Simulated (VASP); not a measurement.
# CoO (I4/mmm) in VASP: single point with PBE+U

Aim: the single point of CoO with PBE+U.

Everything below comes from runs of VASP 6.6.1. Logs are shortened: lines on timing, memory, paths and dates and some standing lists are left out, and cuts for length are marked.

**1. The cell of the first run**

The structure is tetragonal, space group I4/mmm (No. 139). The conventional cell has a = 3.016 Å, b = 3.016 Å, c = 4.214 Å, α = 90.00°, β = 90.00°, γ = 90.00°. Within 2.8 Å of Co (site symmetry 4/mmm) lie 6 O at 2.11 to 2.13 Å. Within 2.8 Å of O (site symmetry 4/mmm) lie 6 Co at 2.11 to 2.13 Å.

**2. Single point, PBE+U, collinear spin, ferromagnetic start**

Input file INCAR:

```
SYSTEM = CoO
PREC     = Accurate       ! precision mode
ENCUT    = 700            ! plane-wave cutoff, eV
EDIFF    = 1E-6           ! SCF threshold, eV
ISMEAR   = 0              ! smearing method
SIGMA    = 0.02           ! smearing width, eV
LREAL    = .False.        ! projectors in reciprocal space
LASPH    = .True.         ! aspherical terms in the spheres
NELM     = 200            ! most SCF steps
ALGO     = Normal         ! electronic algorithm
ISIF     = 2              ! what is computed and relaxed
LWAVE    = .False.        ! write WAVECAR
LCHARG   = .False.        ! write CHGCAR
ISPIN    = 2              ! spin polarisation
MAGMOM   = 4.5 0          ! initial moments
LORBIT   = 11             ! projections on sites
LMAXMIX  = 4              ! l up to which the mixer works
LDAU     = .True.         ! DFT+U
LDAUTYPE = 2            
LDAUL    = 2 -1           ! shell
LDAUU    = 3.32 0         ! U, eV
LDAUJ    = 0 0          
LDAUPRINT= 1            
GGA      = PE             ! functional
NBANDS   = 22             ! bands
GGA_COMPAT= .False.
```

Input file KPOINTS:

```
regular mesh
0
Gamma
  12 12 12
  0 0 0
```

Input file POSCAR:

```
CoO
1.0
   -1.5080001529      1.5080001529      2.1072499549
    1.5080001529     -1.5080001529      2.1072499549
    1.5080001529      1.5080001529     -2.1072499549
Co O
1 1
Direct
    0.0000000000      0.0000000000      0.0000000000
    0.5000000000      0.5000000000      0.0000000000
```

Potentials or basis: VASP PAW PBE potentials, release 64 (Co_sv, O).

Run with:

```sh
$ cat potpaw_PBE.64/Co_sv/POTCAR potpaw_PBE.64/O/POTCAR > POTCAR
$ mpirun -np 1 vasp_std > vasp.out
```

OUTCAR:

```text
SYSTEM = CoO
   PREC = Accurate
   ENCUT = 700
   EDIFF = 1E-6
   ISMEAR = 0
   LREAL = .False.
   LASPH = .True.
   NELM = 200
   ISIF = 2
   ISPIN = 2
   LORBIT = 11
   GGA = PE

 ion  position               nearest neighbor table
   1  0.000  0.000  0.000-   2 2.11   2 2.11   2 2.13   2 2.13   2 2.13   2 2.13
   2  0.500  0.500  0.000-   1 2.11   1 2.11   1 2.13   1 2.13   1 2.13   1 2.13

  LATTYP: Found a body centered tetragonal cell.
 ALAT       =     3.0160003058
 C/A-ratio  =     1.3973804650

  Lattice vectors:

 A1 = (  -1.5080001529,   1.5080001529,   2.1072499549)
 A2 = (   1.5080001529,  -1.5080001529,   2.1072499549)
 A3 = (   1.5080001529,   1.5080001529,  -2.1072499549)

Analysis of symmetry for initial positions (statically):
=====================================================================
 Subroutine PRICEL returns:
 Original cell was already a primitive cell.

 Routine SETGRP: Setting up the symmetry group for a
 body centered tetragonal supercell.

 Subroutine GETGRP returns: Found 16 space group operations
 (whereof 16 operations were pure point group operations)
 out of a pool of 16 trial point group operations.

The static configuration has the point symmetry D_4h.

Analysis of symmetry for dynamics (positions and initial velocities):
=====================================================================
 Subroutine PRICEL returns:
 Original cell was already a primitive cell.

 Routine SETGRP: Setting up the symmetry group for a
 body centered tetragonal supercell.

 Subroutine GETGRP returns: Found 16 space group operations
 (whereof 16 operations were pure point group operations)
 out of a pool of 16 trial point group operations.

The dynamic configuration has the point symmetry D_4h.

Analysis of structural, dynamic, and magnetic symmetry:
=====================================================================
 Subroutine PRICEL returns:
[... 170 lines left out ...]
  0.0000 -0.0000  0.0000  0.0000  0.9071

 occupancies and eigenvectors

  o =  0.0901  v =  0.0000  0.0000  0.0000  0.0000  0.0000  1.0000  0.0000  0.0000  0.0000  0.0000      0.0000  0.0000  0.0000  0.0000  0.0000  0.0000  0.0000  0.0000  0.0000  0.0000
  o =  0.1108  v =  0.0000  0.0000  0.0000  0.0000  0.0000  0.0000  0.0000 -1.0000 -0.0000 -0.0000      0.0000  0.0000  0.0000  0.0000  0.0000  0.0000  0.0000  0.0000  0.0000  0.0000
  o =  0.4505  v =  0.0000  0.0000  0.0000  0.0000  0.0000  0.0000 -0.9208 -0.0000  0.3899  0.0000      0.0000  0.0000  0.0000  0.0000  0.0000  0.0000  0.0000  0.0000  0.0000  0.0000
  o =  0.4505  v =  0.0000  0.0000  0.0000  0.0000  0.0000  0.0000 -0.3899  0.0000 -0.9208 -0.0000      0.0000  0.0000  0.0000  0.0000  0.0000  0.0000  0.0000  0.0000  0.0000  0.0000
  o =  0.9071  v =  0.0000  0.0000  0.0000  0.0000  0.0000  0.0000 -0.0000 -0.0000  0.0000 -1.0000      0.0000  0.0000  0.0000  0.0000  0.0000  0.0000  0.0000  0.0000  0.0000  0.0000
  o =  0.9212  v =  0.0000  0.0000 -0.0000 -0.0000 -1.0000  0.0000  0.0000  0.0000  0.0000  0.0000      0.0000  0.0000  0.0000  0.0000  0.0000  0.0000  0.0000  0.0000  0.0000  0.0000
  o =  0.9263  v =  0.0000  0.5784 -0.0000  0.8158 -0.0000  0.0000  0.0000  0.0000  0.0000  0.0000      0.0000  0.0000  0.0000  0.0000  0.0000  0.0000  0.0000  0.0000  0.0000  0.0000
  o =  0.9263  v =  0.0000 -0.8158  0.0000  0.5784 -0.0000  0.0000  0.0000  0.0000  0.0000  0.0000      0.0000  0.0000  0.0000  0.0000  0.0000  0.0000  0.0000  0.0000  0.0000  0.0000
  o =  0.9546  v =  1.0000  0.0000  0.0000  0.0000  0.0000  0.0000  0.0000  0.0000  0.0000  0.0000      0.0000  0.0000  0.0000  0.0000  0.0000  0.0000  0.0000  0.0000  0.0000  0.0000
  o =  0.9571  v =  0.0000  0.0000  1.0000  0.0000 -0.0000  0.0000  0.0000  0.0000  0.0000  0.0000      0.0000  0.0000  0.0000  0.0000  0.0000  0.0000  0.0000  0.0000  0.0000  0.0000

 number of electron      23.0000007 magnetization       3.0000145

 Free energy of the ion-electron system (eV)
  ---------------------------------------------------
  ext. energy  EPLUGINS =         0.00000000
  ---------------------------------------------------
  free energy    TOTEN  =       -11.23807846 eV

  energy without entropy =      -11.23774347  energy(sigma->0) =      -11.23791097

 E-fermi :   9.0863     XC(G=0): -12.7155

 val. band max:        9.0786740139   @ k =  -0.1667   0.3333   0.0833
 cond. band min:       9.0923984649   @ k =   0.3333   0.1667   0.0833
 fundamental gap:      0.0137244510
 Fermi energy:         9.0862734889

 spin component 1

 k-point     1 :       0.0000    0.0000    0.0000
  band No.  band energies     occupation
      1     -88.0992      1.00000
      2     -51.9468      1.00000
      3     -51.0366      1.00000
      4     -51.0366      1.00000
      5     -11.0429      1.00000
      6       3.9242      1.00000
[... 1193 lines left out ...]
     21      36.7486      0.00000
     22      38.3104      0.00000

 [... further k-points ...]
[... 5 lines left out ...]
  --------------------------------------------------------------------------------------
  -------------------------------------------------------------------------------------
  Total        0.4853835      0.4853835     -0.4004473      0.0000000      0.0000000      0.0000000
  in kB       40.5710979     40.5710979    -33.4716506      0.0000000      0.0000000      0.0000000
  external PRESSURE =      15.8901818 kB  Pullay stress =       0.0000000 kB

 VOLUME and BASIS-vectors are now :
 -----------------------------------------------------------------------------
  energy-cutoff  :      700.00
  volume of cell :       19.17
      direct lattice vectors                 reciprocal lattice vectors
    -1.508000153  1.508000153  2.107249955     0.000000000  0.331564953  0.237276076
     1.508000153 -1.508000153  2.107249955     0.331564953  0.000000000  0.237276076
     1.508000153  1.508000153 -2.107249955     0.331564953  0.331564953  0.000000000

 POSITION                                       TOTAL-FORCE (eV/Angst)
 -----------------------------------------------------------------------------------
      0.00000      0.00000      0.00000         0.000000      0.000000      0.000000
      0.00000      0.00000      2.10725        -0.000000     -0.000000     -0.000000
 -----------------------------------------------------------------------------------
    total drift:                                0.000000     -0.000000     -0.000000

  FREE ENERGIE OF THE ION-ELECTRON SYSTEM (eV)
  ---------------------------------------------------
  free  energy   TOTEN  =       -11.2380784645 eV

  energy  without entropy=      -11.2377434688  energy(sigma->0) =      -11.23791097

 total charge

# of ion       s       p       d       tot
------------------------------------------
    1        2.147   6.067   6.669  14.883
    2        1.547   3.467   0.000   5.014
--------------------------------------------------
tot          3.694   9.534   6.669  19.897

 magnetization (x)

# of ion       s       p       d       tot
------------------------------------------
    1        0.013   0.011   2.672   2.696
    2        0.026   0.217   0.000   0.242
--------------------------------------------------
tot          0.039   0.228   2.672   2.939
```

It took 5.6 min on 1 thread of Intel Xeon Platinum 8375C at 2.90GHz (Ice Lake), shared host; peak memory 0.29 GiB.

Results:

| Item | Value |
| --- | --- |
| Free energy | -11.2381 eV |
| Pressure | 1.6 GPa |
| Band gap on the k mesh | zero (filled and empty bands overlap) |
| Net moment | 3.00 μB per cell |
| Site moments | Co +2.70; O +0.24 μB |
| Valence electrons inside the program's atomic spheres | Co 14.88; O 5.01 |

Eigenvalues of the final occupation matrices:
```
    site  spin  trace               eigenvalues
site 1 d     1   4.69  0.92 0.93 0.93 0.95 0.96
site 1 d     2   2.01  0.09 0.11 0.45 0.45 0.91
```

Caveat: the stress differs along the axes, from -3 to 4 GPa; a cell with one magnetic atom can't hold antiferromagnetic order, which such compounds often take. The state reached can hang on the start; a lower one may exist.
